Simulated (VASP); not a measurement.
# GaSbAs2 (P-4m2) in VASP: further runs, part 2 of 2

VASP 6.6.1. The steps go on from the part before.

### 3 Single point, PBEsol

Input file INCAR:

```
SYSTEM = GaSbAs2
PREC = Accurate
ENCUT = 520
EDIFF = 1E-6
ISMEAR = 0
SIGMA = 0.1
LREAL = .False.
LASPH = .True.
NELM = 100
ALGO = Normal
ISIF = 2
LWAVE = .False.
LCHARG = .False.
GGA = PS
NBANDS = 22
```

Input file KPOINTS:

```
Automatic mesh
0
Gamma
  10 10 6
  0 0 0
```

Input file POSCAR:

```
GaSbAs2
1.0
    4.0779490573      0.0000000000      0.0000000000
    0.0000000000      4.0779490573      0.0000000000
    0.0000000000      0.0000000000      6.5709527178
Ga Sb As
1 1 2
Direct
    0.5000000000      0.5000000000      0.0000000000
    0.0000000000      0.0000000000      0.5000000000
    0.5000000000      0.0000000000      0.7879791878
    0.0000000000      0.5000000000      0.2120208122
```

Potentials or basis: VASP PAW PBE potentials, release 64 (Ga_d, Sb, As).

Started as:

```
> cat potpaw_PBE.64/Ga_d/POTCAR potpaw_PBE.64/Sb/POTCAR potpaw_PBE.64/As/POTCAR > POTCAR
> mpirun -np 1 vasp_std > vasp.out
```

Wall time 96 s (1 thread of Intel Xeon 6975P-C (Granite Rapids), shared host); peak memory 0.35 GiB.

It converged, with:

```
Free energy            : -17.5785 eV
Pressure               : 0.2 GPa
Largest force          : 0.006 eV/Å
Band gap on the k mesh : zero (bands 14 and 15 overlap by 1.51 eV)
```

Forces on the atoms (eV/Å):
```
Ga   0.000  0.000  0.000
Sb   0.000  0.000  0.000
As   0.000  0.000  0.006
As   0.000  0.000 -0.006
```

Levels at points of the mesh, in eV from the Fermi level:
```
           k point  band 10  band 11  band 12  band 13  band 14  band 15  band 16  band 17  band 18  band 19
(0.00, 0.00, 0.00)    -3.16    -2.85    -2.31    -1.03    -1.03     0.75     0.93     1.20     1.20     2.05
(0.50, 0.00, 0.00)    -4.81    -4.41    -1.97    -1.87     0.32     1.45     1.85     2.00     2.24     4.25
(0.50, 0.50, 0.00)    -4.12    -3.97    -3.97    -3.43    -1.40    -0.51    -0.51     0.97     5.06     6.26
(0.00, 0.00, 0.50)    -2.47    -2.47    -2.36    -2.36     0.26     0.47     1.38     1.67     2.73     2.73
(0.50, 0.00, 0.50)    -3.23    -2.72    -2.09    -1.93    -1.85    -0.95     1.93     2.50     2.52     4.09
(0.50, 0.50, 0.50)    -4.63    -4.32    -4.32    -3.76     0.41     1.17     1.17     2.39     2.97     3.11
```

Caveat: the PAW data sets were made with another functional, which shifts forces and pressure a little; spin-orbit coupling is left out, which moves the levels of the heavy elements.

### 4 Relaxation of cell and atoms, PBEsol

Input file INCAR:

```
SYSTEM = GaSbAs2
  ALGO = Normal
  EDIFF = 1E-6
  EDIFFG = -0.005
  ENCUT = 600
  GGA = PS
  IBRION = 2
  ISIF = 3
  ISMEAR = 0
  LASPH = .TRUE.
  LCHARG = .FALSE.
  LREAL = .FALSE.
  LWAVE = .FALSE.
  NELM = 80
  NSW = 100
  PREC = Accurate
  SIGMA = 0.1
```

Input file KPOINTS:

```
k-points
0
G
  10 10 6
  0 0 0
```

Input file POSCAR:

```
GaSbAs2
1.0
    4.0715380709      0.0000000000      0.0000000000
    0.0000000000      4.0715380709      0.0000000000
    0.0000000000      0.0000000000      6.5954913524
Ga Sb As
1 1 2
Direct
    0.5000000000      0.5000000000      0.0000000000
    0.0000000000      0.0000000000      0.5000000000
    0.5000000000      0.0000000000      0.7867127869
    0.0000000000      0.5000000000      0.2132872131
```

Started as:

```
> cat potpaw_PBE.64/Ga_d/POTCAR potpaw_PBE.64/Sb/POTCAR potpaw_PBE.64/As/POTCAR > POTCAR
> mpirun -np 1 vasp_std > vasp.out
```

Run time: 11 min. Hardware: 1 thread of Intel Xeon 6975P-C (Granite Rapids), shared host; peak memory 0.43 GiB.

It converged, with:

```
Free energy                           : -17.5785 eV
Relaxed volume                        : 27.39 Å³/atom
Relaxed cell                          : a = 4.081 Å, b = 4.081 Å, c = 6.578 Å, α = 90.00°, β = 90.00°, γ = 90.00°
Space group after relaxing (to 0.1 Å) : P-4m2 (No. 115)
Energy gained by relaxing             : 0.2 meV/atom
Ionic steps                           : 16
Pressure after relaxing               : 0.0 GPa
Largest force after relaxing          : 0.004 eV/Å
Band gap on the k mesh                : zero (bands 14 and 15 overlap by 1.50 eV)
```

Forces in eV/Å, atoms in the order of the input:
```
Ga   0.000  0.000  0.000
Sb   0.000  0.000  0.000
As   0.000  0.000 -0.004
As   0.000  0.000  0.004
```

The path:
```csv
step,energy change (eV),largest force (eV/Å),pressure (GPa),volume (Å³)
1,0.0000,0.0698,0.05,109.34
2,-0.0004,0.0394,-0.03,109.48
3,-0.0005,0.0175,-0.08,109.58
4,-0.0005,0.0076,-0.09,109.62
5,-0.0007,0.0071,0.05,109.38
6,-0.0007,0.0043,0.01,109.43
7,-0.0007,0.0051,0.05,109.42
8,-0.0007,0.0043,0.03,109.42
9,-0.0007,0.0053,-0.01,109.47
10,-0.0007,0.0059,-0.01,109.50
11,-0.0007,0.0070,0.00,109.57
12,-0.0007,0.0068,0.02,109.54
13,-0.0007,0.0068,-0.01,109.55
14,-0.0007,0.0066,0.01,109.55
15,-0.0007,0.0025,-0.04,109.59
16,-0.0007,0.0044,-0.01,109.57
```

Final structure:
```
Ga Sb As
1.0
     4.08129    0.00000    0.00000
     0.00000    4.08129    0.00000
     0.00000    0.00000    6.57803
Ga Sb As
1 1 2
Direct
  0.50000 0.50000 0.00000
  0.00000 0.00000 0.50000
  0.50000 0.00000 0.78810
  0.00000 0.50000 0.21190
```

Levels at points of the mesh, in eV from the Fermi level:
| k point | band 11 | band 12 | band 13 | band 14 | band 15 | band 16 | band 17 | band 18 |
| --- | --- | --- | --- | --- | --- | --- | --- | --- |
| (0.00, 0.00, 0.00) | -2.86 | -2.30 | -1.02 | -1.02 | 0.76 | 0.94 | 1.20 | 1.20 |
| (0.50, 0.00, 0.00) | -4.39 | -1.96 | -1.87 | 0.32 | 1.45 | 1.85 | 2.00 | 2.24 |
| (0.50, 0.50, 0.00) | -3.95 | -3.95 | -3.42 | -1.40 | -0.50 | -0.50 | 0.98 | 5.05 |
| (0.00, 0.00, 0.50) | -2.46 | -2.34 | -2.34 | 0.26 | 0.47 | 1.38 | 1.68 | 2.72 |
| (0.50, 0.00, 0.50) | -2.71 | -2.09 | -1.92 | -1.85 | -0.95 | 1.93 | 2.49 | 2.52 |
| (0.50, 0.50, 0.50) | -4.30 | -4.30 | -3.74 | 0.41 | 1.17 | 1.17 | 2.39 | 2.97 |

Caveat: the PAW data sets were made with another functional, which shifts forces and pressure a little; spin-orbit coupling is left out, which moves the levels of the heavy elements.

### 5 Relaxation of cell and atoms, PBEsol

This run uses another cell than the first one, of 26.23 Å³/atom.

Input file INCAR:

```
SYSTEM = GaSbAs2
PREC = Accurate
ENCUT = 600
EDIFF = 1E-7
ISMEAR = 0
SIGMA = 0.1
LREAL = .FALSE.
LASPH = .TRUE.
NELM = 80
ALGO = Normal
ISIF = 3
LWAVE = .FALSE.
LCHARG = .FALSE.
GGA = PS
IBRION = 2
NSW = 100
EDIFFG = -0.05
```

Input file KPOINTS:

```
regular mesh
0
G
  6 6 4
  0 0 0
```

Input file POSCAR:

```
GaSbAs2
1.0
    4.2048019925      0.0000000000      0.0000000000
    0.0000000000      4.2048019925      0.0000000000
    0.0000000000      0.0000000000      5.9336437068
Ga Sb As
1 1 2
Direct
    0.5000000000      0.5000000000      0.0000000000
    0.0000000000      0.0000000000      0.5000000000
    0.5000000000      0.0000000000      0.7684750000
    0.0000000000      0.5000000000      0.2315250000
```

Started as:

```
> cat potpaw_PBE.64/Ga_d/POTCAR potpaw_PBE.64/Sb/POTCAR potpaw_PBE.64/As/POTCAR > POTCAR
> mpirun -np 1 vasp_std > vasp.out
```

Wall time 16 min (1 thread of AMD EPYC 7R13, shared host); peak memory 0.28 GiB.

It converged, with:

```
Free energy                           : -17.5709 eV
Relaxed volume                        : 27.33 Å³/atom
Relaxed cell                          : a = 4.062 Å, b = 4.062 Å, c = 6.625 Å, α = 90.00°, β = 90.00°, γ = 90.00°
Space group after relaxing (to 0.1 Å) : P-4m2 (No. 115)
Energy gained by relaxing             : 67.9 meV/atom
Ionic steps                           : 13
Pressure after relaxing               : 0.1 GPa
Band gap on the k mesh                : zero (bands 14 and 15 overlap by 1.36 eV)
```

Step by step:
| step | energy change (eV) | largest force (eV/Å) | pressure (GPa) | volume (Å³) |
| --- | --- | --- | --- | --- |
| 1 | 0.0000 | 1.0037 | 4.34 | 104.91 |
| 2 | -0.1583 | 0.4118 | -1.23 | 116.07 |
| 3 | -0.1615 | 0.4764 | -0.64 | 114.54 |
| 4 | -0.1892 | 0.3382 | -0.43 | 113.66 |
| 5 | -0.2175 | 0.1904 | 0.28 | 111.01 |
| 6 | -0.2197 | 0.0524 | 0.11 | 111.63 |
| 7 | -0.2293 | 0.0984 | -0.08 | 111.82 |
| 8 | -0.2479 | 0.2678 | -0.68 | 112.23 |
| 9 | -0.2545 | 0.2590 | -0.52 | 111.60 |
| 10 | -0.2653 | 0.2350 | -0.06 | 109.72 |
| 11 | -0.2660 | 0.2280 | 0.05 | 109.12 |
| 12 | -0.2690 | 0.1585 | 0.06 | 109.19 |
| 13 | -0.2718 | 0.0004 | 0.08 | 109.34 |

Final structure:
```
Ga Sb As
1.0
     4.06243    0.00000    0.00000
     0.00000    4.06243    0.00000
     0.00000    0.00000    6.62513
Ga Sb As
1 1 2
Cartesian
  2.0312 2.0312 0.0000
  0.0000 4.0624 3.3126
  2.0312 0.0000 5.2110
  0.0000 2.0312 1.4141
```

Levels at points of the mesh, in eV from the Fermi level:
```csv
k point,band 12,band 13,band 14,band 15,band 16,band 17
"(0.00, 0.00, 0.00)",-2.38,-1.03,-1.03,0.74,0.97,1.18
"(0.50, 0.00, 0.00)",-1.97,-1.83,0.28,1.46,1.79,1.94
"(0.50, 0.50, 0.00)",-4.01,-3.47,-1.43,-0.55,-0.55,0.89
"(0.00, 0.00, 0.50)",-2.35,-2.35,0.24,0.47,1.41,1.65
"(0.50, 0.00, 0.50)",-2.14,-1.92,-1.81,-1.04,1.93,2.49
"(0.50, 0.50, 0.50)",-4.35,-3.79,0.32,1.08,1.08,2.33
```

Caveat: the PAW data sets were made with another functional, which shifts forces and pressure a little; spin-orbit coupling is left out, which moves the levels of the heavy elements.

### 6 Overview

```csv
task,cell,k mesh,cutoff (eV),gap on the mesh (eV),pressure (GPa),relaxed volume (Å³/atom)
single point,"a = 4.072, b = 4.072, c = 6.595 Å, 4 atoms, atomic positions A",6 × 6 × 4,520,none,0.2,-
single point,"a = 4.078, b = 4.078, c = 6.571 Å, 4 atoms, atomic positions B",10 × 10 × 6,520,none,0.2,-
relaxation of cell and atoms,"relaxed from a = 4.072, b = 4.072, c = 6.595 Å, 4 atoms, atomic positions A",10 × 10 × 6,600,none,0.0,27.39
relaxation of cell and atoms,"relaxed from a = 4.205, b = 4.205, c = 5.934 Å, 4 atoms, atomic positions C",6 × 6 × 4,600,none,0.1,27.33
```

Alike in all rows: level PBEsol; potentials or basis VASP PAW PBE potentials, release 64 (Ga_d, Sb, As); no spin polarisation; smearing gaussian 0.1 eV.

Caveats: the PAW data sets were made with another functional, which shifts forces and pressure a little; spin-orbit coupling is left out, which moves the levels of the heavy elements.

Total energies depend on the potentials used, so only differences within one code and one set of settings carry meaning.
